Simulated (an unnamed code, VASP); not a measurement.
**Ni: VASP beside the unnamed code**

```
Ni
1.0
     2.82522    0.00000    0.00000
     0.00000    2.82522    0.00000
     0.00000    0.00000    2.82522
Ni
2
Direct
  0.00000 0.00000 0.00000
  0.50000 0.50000 0.50000
```

Alike in both runs: task single point; functional r2SCAN; k mesh 13 × 13 × 13; occupations fermi-dirac, width 0.05 eV; collinear spin.

|  | VASP | unnamed code |
| --- | --- | --- |
| version | VASP 6.6.1 | unnamed code |
| potentials or method | VASP PAW PBE potentials, release 64 (Ni) | plane waves (500 eV) with PAW, scalar-relativistic |
| plane-wave cutoff (eV) | 520 | 500 |
| valence electrons in the cell | 20 | 36 |

The unnamed code gave:

| Item | Value |
| --- | --- |
| pressure (GPa) | -11.7 |
| net moment per atom (μB) | 0.67 |
| size of the moment on the site where the two differ most (μB) | 0.73 |

Problem. What did VASP give for the same quantities?

Solution. Pressure (GPa): -11.2; net moment per atom (μB): 0.66; size of the moment on the site where the two differ most (μB): 0.68.

VASP's potentials were made for PBE, not for r2SCAN. Site moments also hang on the region over which each program counts them. VASP's potentials hold 20 valence electrons a cell and the unnamed code's 36, so a difference there can come from the potentials and not from the codes. The unnamed code's warnings: stability check not made.

Time and hardware:

- unnamed code: 43 s of wall time on 1 thread of an Intel Xeon Platinum 8259CL (Skylake/Cascade Lake), started by `dft run input.yaml --threads 1 --pin off --max-ram 3584MiB --backend cpu --events-out ev --progress --plain --runs-dir out`.

Each time is that of a single run on a shared host, so it is rough. A run may also have computed things that aren't shown. The unnamed code was a development build.
